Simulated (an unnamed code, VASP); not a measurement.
Ca3As: VASP beside the unnamed code

The input INCAR:

```
SYSTEM = Ca3As
PREC     = Accurate       ! precision mode
ENCUT    = 520            ! plane-wave cutoff, eV
EDIFF    = 1E-7           ! SCF threshold, eV
ISMEAR   = 0              ! smearing method
SIGMA    = 0.1            ! smearing width, eV
LREAL    = .FALSE.        ! projectors in reciprocal space
LASPH    = .TRUE.         ! aspherical terms in the spheres
NELM     = 80             ! most SCF steps
ALGO     = Fast           ! electronic algorithm
ISIF     = 2              ! what is computed and relaxed
LWAVE    = .FALSE.        ! write WAVECAR
LCHARG   = .FALSE.        ! write CHGCAR
GGA      = PE             ! functional
NBANDS   = 45             ! bands
```

File KPOINTS:

```
regular mesh
0
G
  6 6 4
  0 0 0
```

Contents of POSCAR:

```
Ca3As
1.0
    0.0000000000      4.8539498006      0.0000000000
    0.0000000000      0.0000000000      4.8539498006
    9.7078996012      0.0000000000      0.0000000000
Ca As
6 2
Direct
    0.5000000000      0.5000000000      0.0000000000
    0.5000000000      0.5000000000      0.5000000000
    0.0000000000      0.5000000000      0.2500000000
    0.0000000000      0.5000000000      0.7500000000
    0.5000000000      0.0000000000      0.2500000000
    0.5000000000      0.0000000000      0.7500000000
    0.0000000000      0.0000000000      0.0000000000
    0.0000000000      0.0000000000      0.5000000000
```

Input for the unnamed code:

```yaml
crystal:
  lattice:
    - [0.0, 4.8539498006, 0.0]
    - [0.0, 0.0, 4.8539498006]
    - [9.7078996012, 0.0, 0.0]
  atoms:
    - { symbol: Ca, position: [0.5, 0.5, 0.0] }
    - { symbol: Ca, position: [0.5, 0.5, 0.5] }
    - { symbol: Ca, position: [0.0, 0.5, 0.25] }
    - { symbol: Ca, position: [0.0, 0.5, 0.75] }
    - { symbol: Ca, position: [0.5, 0.0, 0.25] }
    - { symbol: Ca, position: [0.5, 0.0, 0.75] }
    - { symbol: As, position: [0.0, 0.0, 0.0] }
    - { symbol: As, position: [0.0, 0.0, 0.5] }
basis:
  ecutwfc: 420
kpoints:
  mp_grid: { grid: [6, 6, 4] }
hamiltonian:
  xc: pbe
scf:
  occupations: { method: gaussian, width: 0.1 }
output:
  forces: true
  stress: true
  eigenvalues: true
```

Alike in both runs: task single point; functional PBE; k mesh 6 × 6 × 4; occupations gaussian, width 0.1 eV; no spin polarisation.

|  | VASP | unnamed code |
| --- | --- | --- |
| version | VASP 6.6.1 | unnamed code |
| potentials or method | VASP PAW PBE potentials, release 64 (Ca_sv, As) | scalar-relativistic, plane waves, PAW |
| plane-wave cutoff (eV) | 520 | 420 |
| valence electrons in the cell | 70 | 90 |

```csv
,VASP,unnamed code,unnamed code less VASP
gap on the k mesh at the Fermi level (eV),none,none,-
pressure (GPa),0.2,0.1,-0.07
```

A gap of «none» marks a metal or a gap that the smearing closes. VASP's potentials hold 70 valence electrons a cell and the unnamed code's 90, so a difference there can come from the potentials and not from the codes.

How long it took:

- unnamed code: 11 s of wall time on 1 thread of an Intel Xeon 6975P-C (Granite Rapids), started by `dft run input.yaml --threads 1 --pin off --max-ram 2560MiB --backend cpu --events-out ev --progress --plain --runs-dir out`.

Each time is that of a single run on a host shared with other jobs, which can slow it. A time includes anything else that the run computed. The unnamed code was a development build. These times show the scale of the cost.
